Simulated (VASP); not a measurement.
# C5N in VASP: single point with PBE+D3(BJ)

Aim: the single point of C5N with PBE+D3(BJ).

All numbers are computed with VASP 6.6.1; they aren't measurements. Logs are shortened: lines on timing, memory, paths and dates and some standing lists are left out, and cuts for length are marked.

## (1) The cell of the first run

The cell holds a slab with vacuum, 12 atoms: a = 3.647 Å, b = 4.269 Å, c = 23.131 Å, α = 90.00°, β = 90.00°, γ = 112.97°.

## (2) Single point, PBE+D3(BJ)

INCAR reads:

```
  PREC = Accurate
  ENCUT = 520
  EDIFF = 1E-6
  ISMEAR = 0
  SIGMA = 0.05
  LREAL = False
  LASPH = True
  NELM = 100
  ALGO = Normal
  ISIF = 2
  LWAVE = False
  LCHARG = False
  LDIPOL = True
  IDIPOL = 3
  DIPOL = 0.5 0.5 0.319
  GGA = PE
  IVDW = 12
  NBANDS = 37
```

KPOINTS reads:

```
regular mesh
0
Gamma
  8 7 1
```

POSCAR reads:

```
C5N
1.0
    3.6473242087      0.0000000000      0.0000000000
   -1.6658829526      3.9310150920      0.0000000000
    0.0000000000      0.0000000000     23.1309581756
C N
10 2
Direct
    0.5001799340      0.3333933113      0.1729284178
    0.4998200660      0.6666066887      0.1729284178
    0.5001799340      0.8333933113      0.2262110668
    0.4998200660      0.1666066887      0.2262110668
    0.5000212336      0.3353169660      0.2794744906
    0.4999787664      0.6646830340      0.2794744906
    0.5001286265      0.8366480411      0.3329734377
    0.4998713735      0.1633519589      0.3329734377
    0.4997623706      0.3544335280      0.3817809063
    0.5002376294      0.6455664720      0.3817809063
    0.7497623706      1.1044335280      0.4985075883
    0.7497623706      1.1044335280      0.5460629032
```

Potentials or basis: VASP PAW PBE potentials, release 64 (C, N).

Launch:

```bash
$ cat potpaw_PBE.64/C/POTCAR potpaw_PBE.64/N/POTCAR > POTCAR
$ mpirun -np 1 vasp_std > vasp.out
```

OUTCAR:

```text
PREC = Accurate
   ENCUT = 520
   EDIFF = 1E-6
   ISMEAR = 0
   LREAL = False
   LASPH = True
   NELM = 100
   ISIF = 2
   GGA = PE
   IVDW = 12
 IVDW          = 12

 ion  position               nearest neighbor table
   1  0.500  0.333  0.173-   2 1.42   4 1.42
   2  0.500  0.667  0.173-   1 1.42   3 1.42
   3  0.500  0.833  0.226-   4 1.42   2 1.42   6 1.43
   4  0.500  0.167  0.226-   3 1.42   1 1.42   5 1.43
   5  0.500  0.335  0.279-   6 1.41   4 1.43   8 1.44
   6  0.500  0.665  0.279-   5 1.41   3 1.43   7 1.44
   7  0.500  0.837  0.333-  10 1.39   8 1.40   6 1.44
   8  0.500  0.163  0.333-   9 1.39   7 1.40   5 1.44
   9  0.500  0.354  0.382-  10 1.24   8 1.39
  10  0.500  0.646  0.382-   9 1.24   7 1.39
  11  0.750  0.104  0.499-  12 1.10
  12  0.750  0.104  0.546-  11 1.10

  LATTYP: Found a simple monoclinic cell.
 ALAT       =     3.6473242087
 B/A-ratio  =     6.3418980195
 C/A-ratio  =     1.1705654048
 COS(beta)  =    -0.3901884683

  Lattice vectors:

 A1 = (   3.6473242087,   0.0000000000,   0.0000000000)
 A2 = (   0.0000000000,   0.0000000000, -23.1309581756)
 A3 = (  -1.6658829526,   3.9310150920,   0.0000000000)

Analysis of symmetry for initial positions (statically):
=====================================================================
 Subroutine PRICEL returns:
 Original cell was already a primitive cell.

 Routine SETGRP: Setting up the symmetry group for a
 simple monoclinic supercell.

 Subroutine GETGRP returns: Found  1 space group operations
 (whereof  1 operations were pure point group operations)
 out of a pool of  4 trial point group operations.

The static configuration has the point symmetry C_1 .

Analysis of symmetry for dynamics (positions and initial velocities):
=====================================================================
 Subroutine PRICEL returns:
 Original cell was already a primitive cell.

 Routine SETGRP: Setting up the symmetry group for a
 simple monoclinic supercell.

 Subroutine GETGRP returns: Found  1 space group operations
 (whereof  1 operations were pure point group operations)
 out of a pool of  4 trial point group operations.

The dynamic configuration has the point symmetry C_1 .

 Subroutine INISYM returns: Found  1 space group operations
 (whereof  1 operations are pure point group operations),
 and found     1 'primitive' translations

----------------------------------------------------------------------------------------

                                     Primitive cell

  volume of cell :     331.6444

  direct lattice vectors                    reciprocal lattice vectors
     3.647324209  0.000000000  0.000000000     0.274173598  0.116189104  0.000000000
    -1.665882953  3.931015092  0.000000000     0.000000000  0.254387220  0.000000000
     0.000000000  0.000000000 23.130958176     0.000000000  0.000000000  0.043232104

  length of vectors
     3.647324209  4.269431539 23.130958176     0.297776879  0.254387220  0.043232104

  position of ions in fractional coordinates (direct lattice)
     0.500179934  0.333393311  0.172928418
     0.499820066  0.666606689  0.172928418
     0.500179934  0.833393311  0.226211067
     0.499820066  0.166606689  0.226211067
     0.500021234  0.335316966  0.279474491
     0.499978766  0.664683034  0.279474491
     0.500128627  0.836648041  0.332973438
     0.499871373  0.163351959  0.332973438
     0.499762371  0.354433528  0.381780906
     0.500237629  0.645566472  0.381780906
     0.749762371  0.104433528  0.498507588
     0.749762371  0.104433528  0.546062903

  ion indices of the primitive-cell ions
   primitive index   ion index
                 1           1
                 2           2
                 3           3
                 4           4
                 5           5
                 6           6
                 7           7
                 8           8
                 9           9
                10          10
                11          11
                12          12

----------------------------------------------------------------------------------------

 KPOINTS: regular mesh

Automatic generation of k-mesh.
 Grid dimensions read from file:
 generate k-points for:    8    7    1

 Generating k-lattice:

  Cartesian coordinates                     Fractional coordinates (reciprocal lattice)
     0.034271700  0.014523638  0.000000000     0.125000000 -0.000000000  0.000000000
     0.000000000  0.036341031  0.000000000     0.000000000  0.142857143  0.000000000
     0.000000000  0.000000000  0.043232104     0.000000000  0.000000000  1.000000000

  Length of vectors
     0.037222110  0.036341031  0.043232104

  Shift w.r.t. Gamma in fractional coordinates (k-lattice)
     0.000000000  0.000000000  0.000000000

 Subroutine IBZKPT returns following result:
 ===========================================

 Found     29 irreducible k-points:

 Following reciprocal coordinates:
            Coordinates               Weight
  0.000000  0.000000  0.000000      1.000000
  0.125000  0.000000  0.000000      2.000000
  0.250000  0.000000  0.000000      2.000000
  0.375000  0.000000  0.000000      2.000000
  0.500000  0.000000  0.000000      1.000000
  0.000000  0.142857  0.000000      2.000000
[... 16 lines left out ...]
  0.125000  0.428571  0.000000      2.000000
  0.250000  0.428571  0.000000      2.000000
 [... further k-points ...]
   k-points           NKPTS =     29   k-points in BZ     NKDIM =     29   number of bands    NBANDS=     37
   number of dos      NEDOS =    301   number of ions     NIONS =     12
   total plane-waves  NPLWV = 161280
   dimension x,y,z NGX =    28 NGY =   32 NGZ =  180
   dimension x,y,z NGXF=    56 NGYF=   64 NGZF=  360
   ions per type =              10   2
   NGX,Y,Z   is equivalent  to a cutoff of  12.76, 12.46, 12.94 a.u.
   NGXF,Y,Z  is equivalent  to a cutoff of  25.52, 24.92, 25.87 a.u.
 SYSTEM =  unknown system
   PREC   = accura    normal or accurate (medium, high low for compatibility)
   ISTART =      0    job   : 0-new  1-cont  2-samecut
   ICHARG =      2    charge: 1-file 2-atom 10-const
   ISPIN  =      1    spin polarized calculation?
   LNONCOLLINEAR =      F non collinear calculations
   LSORBIT =      F    spin-orbit coupling
   LASPH  =      T    aspherical Exc in radial PAW
   ENCUT  =  520.0 eV  38.22 Ry    6.18 a.u.   6.78  7.94 43.01*2*pi/ulx,y,z
   NELM   =    100;   NELMIN=  2; NELMDL= -5     # of ELM steps
   EDIFF  = 0.1E-05   stopping-criterion for ELM
   LREAL  =      F    real-space projection
   EDIFFG = 0.1E-04   stopping-criterion for IOM
   NSW    =      0    number of steps for IOM
   IBRION =     -1    ionic relax: 0-MD 1-quasi-New 2-CG
   NFREE  =      0    steps in history (QN), initial steepest desc. (CG)
   ISIF   =      2    stress and relaxation
   ISYM   =      2    0-nonsym 1-usesym 2-fastsym
   POTIM  = 0.5000    time-step for ionic-motion
   TEBEG  =    0.0;   TEEND  =   0.0 temperature during run
   PSTRESS=    0.0 pullay stress
   NELECT =      50.0000    total number of electrons
   NUPDOWN=      -1.0000    fix difference up-down
   EMIN   =  10.00;   EMAX   =-10.00  energy-range for DOS
   EFERMI =   0.00;   METHOD = LEGACY
   ISMEAR =     0;   SIGMA  =   0.05  broadening in eV -4-tet -1-fermi 0-gaus
   EFERMI_NEDOS =   21; number of points for ismear=-14 and -15
   IALGO  =     38    algorithm
   IMIX   =      4    mixing-type and parameters
     AMIX     =   0.40;   BMIX     =  1.00
     AMIX_MAG =   1.60;   BMIX_MAG =  1.00
  volume/ion in A,a.u.               =      27.64       186.50
  Fermi-wavevector in a.u.,A,eV,Ry     =   0.871312  1.646542 10.329345  0.759185
  Thomas-Fermi vector in A             =   1.990402
   LORBIT       =      0    0 simple, 1 ext, 2 COOP (PROOUT), +10 PAW based schemes
   GGA     = PE    functional components
   LHFCALC =     F    Hartree Fock is set to
   AEXX    =    0.0000 exact exchange contribution
   IVDW    =    12    specifies the selected vdW correction
   LEPSILON=     F    determine dielectric tensor
   LRPA    =     F    only Hartree local field effects (RPA)
 non-spin polarized calculation
 Gauss-broadening in eV      SIGMA  =   0.05
  energy-cutoff  :      520.00
  volume of cell :      331.64
 maximum number of plane-waves:      8966
   NGX = 13   NGY = 15   NGZ = 87

 dipolmoment           0.000000      0.000000      0.021136 electrons x Angstroem

 number of electron      49.9999997 magnetization

 dipolmoment           0.000000      0.000000     -0.083521 electrons x Angstroem

 Free energy of the ion-electron system (eV)
  ---------------------------------------------------
  ext. energy  EPLUGINS =         0.00000000
  ---------------------------------------------------
  free energy    TOTEN  =       -99.12416371 eV

  energy without entropy =      -99.12112694  energy(sigma->0) =      -99.12264533

 E-fermi :  -2.7528     XC(G=0):  -4.3679

 val. band max:       -2.7635632246   @ k =   0.3750   0.4286   0.0000
 cond. band min:      -2.7482216138   @ k =  -0.1250   0.4286   0.0000
 fundamental gap:      0.0153416108
 Fermi energy:        -2.7527635326

 k-point     1 :       0.0000    0.0000    0.0000
  band No.  band energies     occupation
      1     -26.0539      2.00000
      2     -21.4850      2.00000
      3     -19.6374      2.00000
      4     -16.9319      2.00000
      5     -16.0656      2.00000
      6     -15.4654      2.00000
[... 29 lines left out ...]
     36       3.3870      0.00000
     37       4.1160      0.00000

 k-point     2 :       0.1250    0.0000    0.0000
  band No.  band energies     occupation
      1     -26.0491      2.00000
      2     -21.4461      2.00000
      3     -19.6015      2.00000
      4     -16.9041      2.00000
      5     -16.0848      2.00000
      6     -15.4648      2.00000
[... 29 lines left out ...]
     36       3.6172      0.00000
     37       4.3467      0.00000

 k-point     3 :       0.2500    0.0000    0.0000
  band No.  band energies     occupation
      1     -26.0375      2.00000
      2     -21.3494      2.00000
      3     -19.5125      2.00000
      4     -16.8359      2.00000
      5     -16.1246      2.00000
      6     -15.4696      2.00000
[... 29 lines left out ...]
     36       4.9568      0.00000
     37       5.0641      0.00000

 k-point     4 :       0.3750    0.0000    0.0000
  band No.  band energies     occupation
      1     -26.0259      2.00000
      2     -21.2484      2.00000
      3     -19.4200      2.00000
      4     -16.7662      2.00000
      5     -16.1572      2.00000
      6     -15.4822      2.00000
[... 29 lines left out ...]
     36       5.2606      0.00000
     37       5.7883      0.00000
[... 683 lines left out ...]
      1     -26.0459      2.00000
      2     -20.3925      2.00000
      3     -19.5217      2.00000
      4     -18.5911      2.00000
      5     -17.7234      2.00000
      6     -16.1860      2.00000
[... 29 lines left out ...]
     36       4.8902      0.00000
     37       5.0181      0.00000

 k-point    23 :       0.1250    0.4286    0.0000
  band No.  band energies     occupation
      1     -26.0415      2.00000
      2     -20.3032      2.00000
      3     -19.5793      2.00000
      4     -18.5185      2.00000
      5     -17.7685      2.00000
      6     -16.1537      2.00000
[... 29 lines left out ...]
     36       5.1753      0.00000
     37       5.2699      0.00000

 k-point    24 :       0.2500    0.4286    0.0000
  band No.  band energies     occupation
      1     -26.0320      2.00000
      2     -20.2179      2.00000
      3     -19.5757      2.00000
      4     -18.4455      2.00000
      5     -17.7592      2.00000
      6     -16.1050      2.00000
[... 29 lines left out ...]
     36       5.3333      0.00000
     37       5.3955      0.00000

 [... further k-points ...]

------------------------ aborting loop because EDIFF is reached ----------------------------------------

 vacuum level on the upper side and lower side of the slab       (xc-potential included)        -0.623         0.374

 Edisp (eV)   -1.30291

 E8    (eV) :    -0.3797

  FORCE on cell =-STRESS in cart. coord.  units (eV):
  Direction    XX          YY          ZZ          XY          YZ          ZX
  --------------------------------------------------------------------------------------
  -------------------------------------------------------------------------------------
  Total       0.08243    -1.45946    -0.26793     0.57778    -0.00644     0.05076
  in kB       0.39821    -7.05068    -1.29436     2.79127    -0.03113     0.24524
  external pressure =       -2.65 kB  Pullay stress =        0.00 kB

 VOLUME and BASIS-vectors are now :
 -----------------------------------------------------------------------------
  energy-cutoff  :      520.00
  volume of cell :      331.64
      direct lattice vectors                 reciprocal lattice vectors
     3.647324209  0.000000000  0.000000000     0.274173598  0.116189104  0.000000000
    -1.665882953  3.931015092  0.000000000     0.000000000  0.254387220  0.000000000
     0.000000000  0.000000000 23.130958176     0.000000000  0.000000000  0.043232104

 POSITION                                       TOTAL-FORCE (eV/Angst)
 -----------------------------------------------------------------------------------
      1.26892      1.31057      4.00000        -2.626015      6.137373      1.134416
      0.71252      2.62044      4.00000         2.624742     -6.137197      1.133685
      0.43598      3.27608      5.23248        -0.162196      0.384040     -1.174019
      1.54546      0.65493      5.23248         0.165231     -0.385043     -1.173803
      1.26514      1.31814      6.46451         0.009544     -0.003136      0.005959
      0.71630      2.61288      6.46451        -0.005574      0.011036      0.003911
      0.43037      3.28888      7.70199        -0.016945      0.029213      0.020125
      1.55107      0.64214      7.70199         0.015887     -0.042927      0.034751
      1.23235      1.39328      8.83096        -0.023176      0.020347     -0.035484
      0.74909      2.53773      8.83096        -0.009430     -0.011407      0.009678
      2.56065      0.41053     11.53096         0.038456     -0.002643     -2.113428
      2.56065      0.41053     12.63096        -0.010524      0.000343      2.154210
 -----------------------------------------------------------------------------------
    total drift:                               -0.000007      0.000015     -0.000070

  FREE ENERGIE OF THE ION-ELECTRON SYSTEM (eV)
  ---------------------------------------------------
  free  energy   TOTEN  =      -100.4270715460 eV

  energy  without entropy=     -100.4240347798  energy(sigma->0) =     -100.42555316

 vacuum level on the upper side and lower side of the slab         2.617         3.655
```

It took 7.1 min on 1 thread of Intel Xeon 8481C, shared host; peak memory 0.56 GiB.

Results:

```
Free energy                : -100.4271 eV
Largest force              : 6.771 eV/Å
Band gap on the k mesh     : zero (bands 25 and 26 overlap by 0.72 eV)
Dispersion energy per atom : -0.109 eV
```

Forces in eV/Å, atoms in the order of the input:
```
C   -2.626  6.137  1.134
C    2.625 -6.137  1.134
C   -0.162  0.384 -1.174
C    0.165 -0.385 -1.174
C    0.010 -0.003  0.006
C   -0.006  0.011  0.004
C   -0.017  0.029  0.020
C    0.016 -0.043  0.035
C   -0.023  0.020 -0.035
C   -0.009 -0.011  0.010
N    0.038 -0.003 -2.113
N   -0.011  0.000  2.154
```

Levels at points of the mesh, in eV from the Fermi level:
```tsv
k point	band 23	band 24	band 25	band 26	band 27	band 28
(0.00, 0.00, 0.00)	-1.39	-1.35	0.61	0.66	1.25	1.74
(0.50, 0.00, 0.00)	-1.08	-0.77	0.07	1.10	1.28	1.92
```

Caveat: the standard files for N, O and F lose accuracy on very short bonds.
